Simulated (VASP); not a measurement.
Write the native input for VASP 6.6.1 that does the following.

```
Task                   : single point
Functional             : PBE
Potentials or basis    : VASP PAW PBE potentials, release 64 (Ta_pv, H, O)
Cutoff                 : 520 eV
k mesh                 : 10 × 6 × 6
Occupations            : gaussian, width 0.02 eV
Spin                   : no spin polarisation
Dipole correction      : no
Further INCAR settings : ALGO = Normal; EDIFF = 1e-06; NBANDS = 34
```

The structure of TaHO2 lies in POSCAR:

```
TaHO2
1.0
    2.9541931092      0.0000000000      0.0000000000
    0.0000000000      5.0515232935      0.0000000000
    0.0000000000      0.0000000000      5.1149837244
Ta H O
2 2 4
Direct
    0.5000000000      0.0003278746      0.2498537186
    0.0000000000      0.9996721254      0.7498537186
    0.0000000000      0.5263138882      0.0836295753
    0.5000000000      0.4736861118      0.5836295753
    0.0000000000      0.2507724295      0.0828104288
    0.5000000000      0.2605050110      0.5837100916
    0.0000000000      0.7394949890      0.0837100916
    0.5000000000      0.7492275705      0.5828104288
```

One way to write it, as run:

INCAR

```
ALGO     = Normal         # electronic algorithm
EDIFF    = 1E-6           # SCF threshold, eV
ENCUT    = 520            # plane-wave cutoff, eV
GGA      = PE             # functional
ISIF     = 2              # what is computed and relaxed
ISMEAR   = 0              # smearing method
LASPH    = T              # aspherical terms in the spheres
LCHARG   = F              # write CHGCAR
LREAL    = F              # projectors in reciprocal space
LWAVE    = F              # write WAVECAR
NBANDS   = 34             # bands
NELM     = 80             # most SCF steps
PREC     = Accurate       # precision mode
SIGMA    = 0.02           # smearing width, eV
```

KPOINTS

```
k-points
0
Gamma
  10 6 6
```

Potentials or basis: VASP PAW PBE potentials, release 64 (Ta_pv, H, O).

Command:

```console
$ cat potpaw_PBE.64/Ta_pv/POTCAR potpaw_PBE.64/H/POTCAR potpaw_PBE.64/O/POTCAR > POTCAR
$ mpirun -np 1 vasp_std > vasp.out
```

It gave:

| Item | Value |
| --- | --- |
| Pressure | 0.4 GPa |
| Largest force | 0.083 eV/Å |
| Band gap on the k mesh | 1.30 eV |

Caveat: spin-orbit coupling is left out, which moves the levels of the heavy elements.

It took 90 s on 1 thread of Intel(R) Xeon(R) Platinum 8559C (Emerald Rapids), on a shared host, peak memory 0.33 GiB.
